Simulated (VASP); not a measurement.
Al4BSbP2, 8 atoms in the cell. The typed cell holds 8 atoms: a = 3.425 Å, b = 7.096 Å, c = 6.183 Å, α = 113.91°, β = 89.97°, γ = 90.01°. The cell was generated, and may not be a known phase.

* Program: VASP 6.6.1
* Task: single point
* Functional: PBE
* Potentials or basis: VASP PAW PBE potentials, release 64 (Al, B, Sb, P)
* Cutoff: 500 eV
* k mesh: 5 × 3 × 3
* Occupations: gaussian, width 0.2 eV
* Spin: no spin polarisation
* Dipole correction: no
* Further INCAR settings: ALGO = Normal; EDIFF = 1e-06; NBANDS = 25

Potentials or basis: VASP PAW PBE potentials, release 64 (Al, B, Sb, P).

The run is started by

```bash
$ cat potpaw_PBE.64/Al/POTCAR potpaw_PBE.64/B/POTCAR potpaw_PBE.64/Sb/POTCAR potpaw_PBE.64/P/POTCAR > POTCAR
$ mpirun -np 1 vasp_std > vasp.out
```

Hardware: 1 thread of Intel Xeon 8481C (shared host).

Task: Estimate the wall time of this run.

Result: Wall time 60 s on 1 thread of Intel Xeon 8481C, with other jobs on the host, peak memory 0.29 GiB. Counts: scf iterations 15, k points 23.
